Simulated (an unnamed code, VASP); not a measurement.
**CuCl in VASP and in the unnamed code**

The input INCAR:

```
SYSTEM = CuCl
ALGO = Normal
EDIFF = 1E-6
ENCUT = 600
GGA = PE
GGA_COMPAT = .False.
ISIF = 2
ISMEAR = -1
LASPH = .True.
LCHARG = .False.
LREAL = .False.
LWAVE = .False.
NBANDS = 16
NELM = 120
PREC = Accurate
SIGMA = 0.05
```

KPOINTS

```
k-points
0
Gamma
  13 13 13
  0 0 0
```

Contents of POSCAR:

```
CuCl
1.0
    0.0000000000      2.6827233808      2.6827233808
    2.6827233808      0.0000000000      2.6827233808
    2.6827233808      2.6827233808      0.0000000000
Cu Cl
1 1
Direct
    0.0000000000      0.0000000000      0.0000000000
    0.7500000000      0.7500000000      0.7500000000
```

Input for the unnamed code:

```yaml
crystal:
  lattice:
    - [0.0, 2.6827233808, 2.6827233808]
    - [2.6827233808, 0.0, 2.6827233808]
    - [2.6827233808, 2.6827233808, 0.0]
  atoms:
    - { symbol: Cu, position: [0.0, 0.0, 0.0] }
    - { symbol: Cl, position: [0.75, 0.75, 0.75] }
kpoints:
  mp_grid: { grid: [13, 13, 13] }
scf:
  occupations: { method: fermi_dirac, width: 0.05 }
hamiltonian:
  xc: pbe
  pseudopotentials: { kind: all_electron, lapw: { basis_error: 0.00025 } }
output:
  forces: true
  stress: true
  eigenvalues: true
```

Change from the starting cell: volume scaled by 0.97.

Alike in both runs: task single point; functional PBE; k mesh 13 × 13 × 13; occupations fermi-dirac, width 0.05 eV; no spin polarisation.

|  | VASP | unnamed code |
| --- | --- | --- |
| version | VASP 6.6.1 | unnamed code |
| potentials or method | VASP PAW PBE potentials, release 64 (Cu, Cl), cutoff 600 eV | all-electron LAPW, scalar-relativistic |

The unnamed code gave:

```
pressure (GPa) : 1.8
```

What did VASP give for the same quantities?

Pressure (GPa): 1.9.

The unnamed code ran all-electron here, and VASP with PAW potentials.
